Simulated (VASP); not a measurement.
# Na6ZnSn2 (a cell with a defect) in VASP: single point with RPBE

Aim: the single point of Na6ZnSn2 (a cell with a defect) with RPBE.

All numbers are computed with VASP 6.6.1; they aren't measurements. Logs are shortened: lines on timing, memory, paths and dates and some standing lists are left out, and cuts for length are marked.

## (1) The cell of the first run

The cell holds a defect, 9 atoms: a = 5.416 Å, b = 5.680 Å, c = 9.565 Å, α = 84.65°, β = 90.11°, γ = 117.92°.

## (2) Single point, RPBE

Contents of POSCAR:

```
Na6ZnSn2
1.0
    0.0264810000      5.4161640000      0.0087850000
    5.0051930000     -2.6837050000      0.0768680000
    1.1538420000     -0.0084780000     -9.4955050000
Sn Na Zn
2 6 1
Direct
    0.2215850000      0.2944730000      0.7433290000
    0.4642530000      0.0520150000      0.2885440000
    0.8259700000      0.6486240000      0.2476360000
    0.4959450000      0.9144790000      0.7121350000
    0.3379830000      0.5882440000      0.0849670000
    0.6745400000      0.3982860000      0.9339820000
    0.2130930000      0.3521930000      0.4000770000
    0.8168380000      0.6215220000      0.6162820000
    0.9936060000      0.9902570000      0.0012010000
```

Contents of INCAR.step1:

```
SYSTEM = Na6ZnSn2
PREC = Accurate ; ENCUT = 400
EDIFF = 1E-6 ; ISMEAR = -1
SIGMA = 0.1 ; LREAL = .False.
LASPH = .True. ; NELM = 120
ALGO = Normal ; ISIF = 2
LWAVE = .False. ; LCHARG = .True.
GGA = RP ; NBANDS = 51
GGA_COMPAT = .False. ; NEDOS = 2001
LORBIT = 11
```

Contents of KPOINTS.step1:

```
Automatic mesh
0
Gamma
  4 4 2
  0 0 0
```

Contents of INCAR.step2:

```
SYSTEM = Na6ZnSn2
PREC = Accurate ; ENCUT = 400
EDIFF = 1E-6 ; ISMEAR = -5
SIGMA = 0.1 ; LREAL = .False.
LASPH = .True. ; NELM = 120
ALGO = Normal ; ISIF = 2
LWAVE = .False. ; LCHARG = .False.
GGA = RP ; LORBIT = 11
NBANDS = 51 ; NEDOS = 2001
ICHARG = 11 ; GGA_COMPAT = .False.
```

Contents of KPOINTS.step2:

```
Automatic mesh
0
Gamma
  6 6 3
  0 0 0
```

Potentials or basis: VASP PAW PBE potentials, release 64 (Sn_d, Na_pv, Zn).

Started as:

```console
> cat potpaw_PBE.64/Sn_d/POTCAR potpaw_PBE.64/Na_pv/POTCAR potpaw_PBE.64/Zn/POTCAR > POTCAR
> cp INCAR.step1 INCAR
> cp KPOINTS.step1 KPOINTS
> mpirun -np 1 vasp_std > vasp.out
> cp INCAR.step2 INCAR
> cp KPOINTS.step2 KPOINTS
> mpirun -np 1 vasp_std > vasp.out
```

OUTCAR:

```text
SYSTEM = Na6ZnSn2
   PREC = Accurate
   ENCUT = 400
   EDIFF = 1E-6
   ISMEAR = -5
   LREAL = .False.
   LASPH = .True.
   NELM = 120
   ISIF = 2
   GGA = RP
   LORBIT = 11
   ICHARG = 11

 ion  position               nearest neighbor table
   1  0.222  0.294  0.743-   9 2.80   6 2.92   8 3.05   4 3.10   4 3.17   7 3.27
   2  0.464  0.052  0.289-   7 2.90   3 3.00   3 3.18   5 3.23
   3  0.826  0.649  0.248-   9 2.77   2 3.00   2 3.18
   4  0.496  0.914  0.712-   1 3.10   1 3.17
   5  0.338  0.588  0.085-   2 3.23
   6  0.675  0.398  0.934-   1 2.92
   7  0.213  0.352  0.400-   2 2.90   1 3.27
   8  0.817  0.622  0.616-   1 3.05
   9  0.994  0.990  0.001-   3 2.77   1 2.80

  LATTYP: Found a triclinic cell.
 ALAT       =     5.6798008930
 B/A-ratio  =     0.9535960789
 C/A-ratio  =     1.6841006118
 COS(alpha) =     0.0019066733
 COS(beta)  =     0.0932839582
 COS(gamma) =     0.4681631332

  Lattice vectors:

 A1 = (   5.0051930000,  -2.6837050000,   0.0768680000)
 A2 = (  -0.0264810000,  -5.4161640000,  -0.0087850000)
 A3 = (   1.1538420000,  -0.0084780000,  -9.4955050000)

Analysis of symmetry for initial positions (statically):
=====================================================================
 Subroutine PRICEL returns:
 Original cell was already a primitive cell.

 Routine SETGRP: Setting up the symmetry group for a
 triclinic supercell.

 Subroutine GETGRP returns: Found  1 space group operations
 (whereof  1 operations were pure point group operations)
 out of a pool of  2 trial point group operations.

The static configuration has the point symmetry C_1 .

Analysis of symmetry for dynamics (positions and initial velocities):
=====================================================================
 Subroutine PRICEL returns:
 Original cell was already a primitive cell.

 Routine SETGRP: Setting up the symmetry group for a
 triclinic supercell.

 Subroutine GETGRP returns: Found  1 space group operations
 (whereof  1 operations were pure point group operations)
 out of a pool of  2 trial point group operations.

The dynamic configuration has the point symmetry C_1 .

 Subroutine INISYM returns: Found  1 space group operations
 (whereof  1 operations are pure point group operations),
 and found     1 'primitive' translations

----------------------------------------------------------------------------------------

                                     Primitive cell

  volume of cell :     258.5952

  direct lattice vectors                    reciprocal lattice vectors
     0.026481000  5.416164000  0.008785000     0.098547026  0.184131541  0.011810497
     5.005193000 -2.683705000  0.076868000     0.198878951 -0.001011569  0.024167589
     1.153842000 -0.008478000 -9.495505000     0.001701138  0.000162165 -0.105106419

  length of vectors
     5.416235860  5.679800893  9.565356159     0.209177983  0.200344535  0.105120310

  position of ions in fractional coordinates (direct lattice)
     0.221585000  0.294473000  0.743329000
     0.464253000  0.052015000  0.288544000
     0.825970000  0.648624000  0.247636000
     0.495945000  0.914479000  0.712135000
     0.337983000  0.588244000  0.084967000
     0.674540000  0.398286000  0.933982000
     0.213093000  0.352193000  0.400077000
     0.816838000  0.621522000  0.616282000
     0.993606000  0.990257000  0.001201000

  ion indices of the primitive-cell ions
   primitive index   ion index
                 1           1
                 2           2
                 3           3
                 4           4
                 5           5
                 6           6
                 7           7
                 8           8
                 9           9

----------------------------------------------------------------------------------------

 KPOINTS: Automatic mesh

Automatic generation of k-mesh.
 Grid dimensions read from file:
 generate k-points for:    6    6    3

 Generating k-lattice:

  Cartesian coordinates                     Fractional coordinates (reciprocal lattice)
     0.016424504  0.030688590  0.001968416     0.166666667 -0.000000000  0.000000000
     0.033146492 -0.000168595  0.004027932     0.000000000  0.166666667 -0.000000000
     0.000567046  0.000054055 -0.035035473     0.000000000  0.000000000  0.333333333

  Length of vectors
     0.034862997  0.033390756  0.035040103

  Shift w.r.t. Gamma in fractional coordinates (k-lattice)
     0.000000000  0.000000000  0.000000000

 TETIRR: Found    324 inequivalent tetrahedra from      648

 Subroutine IBZKPT returns following result:
 ===========================================

 Found     56 irreducible k-points:

 Following reciprocal coordinates:
            Coordinates               Weight
  0.000000  0.000000  0.000000      1.000000
  0.166667  0.000000 -0.000000      2.000000
  0.333333  0.000000 -0.000000      2.000000
  0.500000  0.000000 -0.000000      1.000000
 -0.000000  0.166667 -0.000000      2.000000
  0.166667  0.166667  0.000000      2.000000
[... 16 lines left out ...]
  0.333333  0.000000  0.333333      2.000000
  0.500000 -0.000000  0.333333      2.000000
 [... further k-points ...]
   k-points           NKPTS =     56   k-points in BZ     NKDIM =     56   number of bands    NBANDS=     51
   number of dos      NEDOS =   2001   number of ions     NIONS =      9
   total plane-waves  NPLWV =  92160
   dimension x,y,z NGX =    36 NGY =   40 NGZ =   64
   dimension x,y,z NGXF=    72 NGYF=   80 NGZF=  128
   ions per type =               2   6   1
   NGX,Y,Z   is equivalent  to a cutoff of  11.05, 11.71, 11.12 a.u.
   NGXF,Y,Z  is equivalent  to a cutoff of  22.10, 23.42, 22.25 a.u.
 SYSTEM =  Na6ZnSn2
   PREC   = accura    normal or accurate (medium, high low for compatibility)
   ISTART =      0    job   : 0-new  1-cont  2-samecut
   ICHARG =     11    charge: 1-file 2-atom 10-const
   ISPIN  =      1    spin polarized calculation?
   LNONCOLLINEAR =      F non collinear calculations
   LSORBIT =      F    spin-orbit coupling
   LASPH  =      T    aspherical Exc in radial PAW
   ENCUT  =  400.0 eV  29.40 Ry    5.42 a.u.   8.83  9.26 15.60*2*pi/ulx,y,z
   NELM   =    120;   NELMIN=  2; NELMDL=  0     # of ELM steps
   EDIFF  = 0.1E-05   stopping-criterion for ELM
   LREAL  =      F    real-space projection
   EDIFFG = 0.1E-04   stopping-criterion for IOM
   NSW    =      0    number of steps for IOM
   IBRION =     -1    ionic relax: 0-MD 1-quasi-New 2-CG
   NFREE  =      0    steps in history (QN), initial steepest desc. (CG)
   ISIF   =      2    stress and relaxation
   ISYM   =      2    0-nonsym 1-usesym 2-fastsym
   POTIM  = 0.5000    time-step for ionic-motion
   TEBEG  =    0.0;   TEEND  =   0.0 temperature during run
   PSTRESS=    0.0 pullay stress
   NELECT =      82.0000    total number of electrons
   NUPDOWN=      -1.0000    fix difference up-down
   EMIN   =  10.00;   EMAX   =-10.00  energy-range for DOS
   EFERMI =   0.00;   METHOD = LEGACY
   ISMEAR =    -5;   SIGMA  =   0.10  broadening in eV -4-tet -1-fermi 0-gaus
   EFERMI_NEDOS =   21; number of points for ismear=-14 and -15
   IALGO  =     38    algorithm
   IMIX   =      4    mixing-type and parameters
     AMIX     =   0.40;   BMIX     =  1.00
     AMIX_MAG =   1.60;   BMIX_MAG =  1.00
  volume/ion in A,a.u.               =      28.73       193.90
  Fermi-wavevector in a.u.,A,eV,Ry     =   1.116364  2.109623 16.956525  1.246269
  Thomas-Fermi vector in A             =   2.252978
   LORBIT       =     11    0 simple, 1 ext, 2 COOP (PROOUT), +10 PAW based schemes
   GGA     = RP    functional components
   LHFCALC =     F    Hartree Fock is set to
   AEXX    =    0.0000 exact exchange contribution
   IVDW    =     0    specifies the selected vdW correction
   LEPSILON=     F    determine dielectric tensor
   LRPA    =     F    only Hartree local field effects (RPA)
 non-spin polarized calculation
 Fermi weights with tetrahedron method with Bloechl corrections
  energy-cutoff  :      400.00
  volume of cell :      258.60
 maximum number of plane-waves:      4718

 number of electron      81.9999975 magnetization

 Free energy of the ion-electron system (eV)
  ---------------------------------------------------
  ext. energy  EPLUGINS =         0.00000000
  ---------------------------------------------------
  free energy    TOTEN  =       -14.63806754 eV

  energy without entropy =      -14.63806754  energy(sigma->0) =      -14.63806754

 E-fermi :   2.0727     XC(G=0):  -7.7710

 val. band max:        2.1663775410   @ k =   0.0000   0.3333  -0.0000
 cond. band min:       1.9518428796   @ k =  -0.3333   0.3333   0.3333
 fundamental gap:     -0.2145346614
 Fermi energy:         2.0726980220

 k-point     1 :       0.0000    0.0000    0.0000
  band No.  band energies     occupation
      1     -22.7109      2.00000
      2     -22.6876      2.00000
      3     -22.6660      2.00000
      4     -22.6004      2.00000
      5     -22.5803      2.00000
      6     -22.5297      2.00000
[... 43 lines left out ...]
     50       5.9331      0.00000
     51       6.0400      0.00000

 k-point     2 :       0.1667    0.0000   -0.0000
  band No.  band energies     occupation
      1     -22.7109      2.00000
      2     -22.6876      2.00000
      3     -22.6661      2.00000
      4     -22.6000      2.00000
      5     -22.5806      2.00000
      6     -22.5300      2.00000
[... 1180 lines left out ...]
 k-point    24 :       0.5000   -0.0000    0.3333
  band No.  band energies     occupation
      1     -22.7111      2.00000
      2     -22.6876      2.00000
      3     -22.6663      2.00000
      4     -22.5989      2.00000
      5     -22.5816      2.00000
      6     -22.5309      2.00000
[... 43 lines left out ...]
     50       7.0112      0.00000
     51       7.3801      0.00000

 [... further k-points ...]
[... 5 lines left out ...]
  --------------------------------------------------------------------------------------
  -------------------------------------------------------------------------------------
  Total        2.3776631      3.3503998      2.0037895      0.1140248      0.3092479     -0.4870867
  in kB       14.7312799     20.7580614     12.4148723      0.7064630      1.9160060     -3.0178413
  external PRESSURE =      15.9680712 kB  Pullay stress =       0.0000000 kB

 VOLUME and BASIS-vectors are now :
 -----------------------------------------------------------------------------
  energy-cutoff  :      400.00
  volume of cell :      258.60
      direct lattice vectors                 reciprocal lattice vectors
     0.026481000  5.416164000  0.008785000     0.098547026  0.184131541  0.011810497
     5.005193000 -2.683705000  0.076868000     0.198878951 -0.001011569  0.024167589
     1.153842000 -0.008478000 -9.495505000     0.001701138  0.000162165 -0.105106419

 POSITION                                       TOTAL-FORCE (eV/Angst)
 -----------------------------------------------------------------------------------
      2.33745      0.40356     -7.03370        -0.551454     -1.115611     -0.188199
      0.60557      2.37243     -2.73179        -0.733282      0.653259      0.401489
      3.55409      2.73077     -2.29431         0.411938      0.144989     -0.569792
      5.41197      0.22589     -6.68743         0.294741     -0.021812      0.084102
      3.05126      0.25118     -0.75862         0.041513     -0.488722      0.317487
      3.08903      2.57662     -8.83209        -0.291868      0.799166     -0.302857
      2.23006      0.20557     -3.76999         0.117763     -0.713502     -0.511227
      3.84356      2.75092     -5.79696         0.154091      0.555330      0.320679
      4.98412      2.72397      0.07344         0.556559      0.186903      0.448318
 -----------------------------------------------------------------------------------
    total drift:                               -0.013983     -0.004230     -0.018752

  FREE ENERGIE OF THE ION-ELECTRON SYSTEM (eV)
  ---------------------------------------------------
  free  energy   TOTEN  =       -14.6380675370 eV

  energy  without entropy=      -14.6380675370  energy(sigma->0) =      -14.63806754

 total charge

# of ion       s       p       d       tot
------------------------------------------
    1        1.196   1.173   9.918  12.286
    2        1.227   1.053   9.916  12.197
    3        0.103   5.995   0.000   6.098
    4        0.080   5.978   0.000   6.059
    5        0.089   5.980   0.000   6.069
    6        0.093   5.985   0.000   6.078
    7        0.087   5.982   0.000   6.068
    8        0.080   5.974   0.000   6.054
    9        0.682   0.234   9.712  10.628
--------------------------------------------------
tot          3.637  38.353  29.546  71.536
```

Wall time 3.6 min (1 thread of AMD EPYC 9R45 (Zen 5), shared host); peak memory 0.51 GiB.

What came out:

```
Valence electrons inside the program's atomic spheres : Sn 12.29, 12.20; Na 6.10, 6.06, 6.07, 6.08, 6.05 (each value once); Zn 10.63
```

Levels at points of the mesh, in eV from the Fermi level:
| k point | band 38 | band 39 | band 40 | band 41 | band 42 | band 43 | band 44 | band 45 |
| --- | --- | --- | --- | --- | --- | --- | --- | --- |
| (0.00, 0.00, 0.00) | -0.49 | -0.11 | -0.02 | 0.17 | 0.38 | 1.07 | 1.87 | 2.10 |
| (0.50, 0.00, 0.00) | -1.77 | -1.22 | -0.60 | -0.53 | 0.36 | 0.99 | 1.10 | 2.22 |
| (0.00, 0.50, 0.00) | -1.91 | -1.08 | -0.57 | 0.00 | 0.34 | 0.84 | 1.61 | 2.13 |
| (0.50, 0.50, 0.00) | -1.94 | -1.07 | -0.77 | -0.42 | -0.07 | 1.21 | 1.44 | 1.97 |

Caveat: the PAW data sets were made with another functional, which shifts forces and pressure a little; spin-orbit coupling is left out, which moves the levels of the heavy elements; tetrahedron occupations give inexact forces and stress in metals.
